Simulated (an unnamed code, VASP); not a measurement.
## Two plane-wave programs on Li3B2H9

INCAR

```
PREC = Accurate
ENCUT = 600
EDIFF = 1E-7
ISMEAR = 0
SIGMA = 0.1
LREAL = False
LASPH = True
NELM = 80
ALGO = Normal
ISIF = 3
LWAVE = False
LCHARG = False
GGA = PE
IBRION = 2
NSW = 90
EDIFFG = -0.04
```

KPOINTS

```
regular mesh
0
Gamma
  6 6 4
```

Contents of POSCAR:

```
Li3B2H9
1.0
    4.7817000000      0.0000000000      0.0000000000
   -2.3908500000      4.1410736700      0.0000000000
    0.0000000000      0.0000000000      6.0249420000
Li B H
3 2 9
Direct
    0.3333333300      0.6666666700      0.8333333300
    0.6666666700      0.3333333300      0.1666666700
    0.0000000000      0.0000000000      0.5000000000
    0.3333333300      0.6666666700      0.3333333300
    0.6666666700      0.3333333300      0.6666666700
    0.8333333300      0.6666666700      0.8333333300
    0.3333333300      0.1666666700      0.8333333300
    0.8333333300      0.1666666700      0.8333333300
    0.1666666700      0.3333333300      0.1666666700
    0.6666666700      0.8333333300      0.1666666700
    0.1666666700      0.8333333300      0.1666666700
    0.5000000000      0.0000000000      0.5000000000
    0.0000000000      0.5000000000      0.5000000000
    0.5000000000      0.5000000000      0.5000000000
```

Input for the unnamed code:

```yaml
crystal:
  lattice:
    - [4.7817, 0.0, 0.0]
    - [-2.39085, 4.14107367, 0.0]
    - [0.0, 0.0, 6.024942]
  atoms:
    - { symbol: Li, position: [0.33333333, 0.66666667, 0.83333333] }
    - { symbol: Li, position: [0.66666667, 0.33333333, 0.16666667] }
    - { symbol: Li, position: [0.0, 0.0, 0.5] }
    - { symbol: B, position: [0.33333333, 0.66666667, 0.33333333] }
    - { symbol: B, position: [0.66666667, 0.33333333, 0.66666667] }
    - { symbol: H, position: [0.83333333, 0.66666667, 0.83333333] }
    - { symbol: H, position: [0.33333333, 0.16666667, 0.83333333] }
    - { symbol: H, position: [0.83333333, 0.16666667, 0.83333333] }
    - { symbol: H, position: [0.16666667, 0.33333333, 0.16666667] }
    - { symbol: H, position: [0.66666667, 0.83333333, 0.16666667] }
    - { symbol: H, position: [0.16666667, 0.83333333, 0.16666667] }
    - { symbol: H, position: [0.5, 0.0, 0.5] }
    - { symbol: H, position: [0.0, 0.5, 0.5] }
    - { symbol: H, position: [0.5, 0.5, 0.5] }
basis:
  ecutwfc: 420
kpoints:
  mp_grid: { grid: [6, 6, 4] }
hamiltonian:
  xc: pbe
scf:
  occupations: { method: gaussian, width: 0.1 }
  lower_state_search: "off"
output:
  forces: true
  stress: true
  eigenvalues: true
relax:
  adjacent_minimum: "off"
  f_tol: 0.04
  max_steps: 70
  cell: { stress_tol: 0.4 }
```

Alike in both runs: task relaxation of cell and atoms; functional PBE; k mesh 6 × 6 × 4; occupations gaussian, width 0.1 eV; no spin polarisation.

```csv
,VASP,unnamed code
version,VASP 6.6.1,unnamed code
potentials or method,"VASP PAW PBE potentials, release 64 (Li_sv, B, H)","scalar-relativistic, plane waves, PAW"
plane-wave cutoff (eV),600,420
valence electrons in the cell,24,24
```

The unnamed code gave:

```
gap on the k mesh at the Fermi level, each at its own relaxed structure (eV)  : none
relaxed volume (Å³/atom)                                                      : 6.06
relaxed length of the cell vector where the two differ most in proportion (Å) : 4.301
```

Estimate VASP's values.

gap on the k mesh at the Fermi level, each at its own relaxed structure (eV): none; relaxed volume (Å³/atom): 6.00; relaxed length of the cell vector where the two differ most in proportion (Å): 4.279.

A gap of «none» marks a metal or a gap that the smearing closes.

Noted on VASP's run: the cutoff is under 1.25 times that of the potentials, so the pressure is a little rough; the volume moved by over 15 %.

Cost of the runs:

- unnamed code: 33 s of wall time on 1 thread of an Intel Xeon at 2.7 GHz, started by `dft run input.yaml --threads 1 --pin off --max-ram 2560MiB --backend cpu --events-out ev --progress --plain --runs-dir out`.

Each run was timed once on a host shared with other jobs, which can slow it. The unnamed code's time covers its whole relaxation, of 7 steps. The unnamed code was a development build.
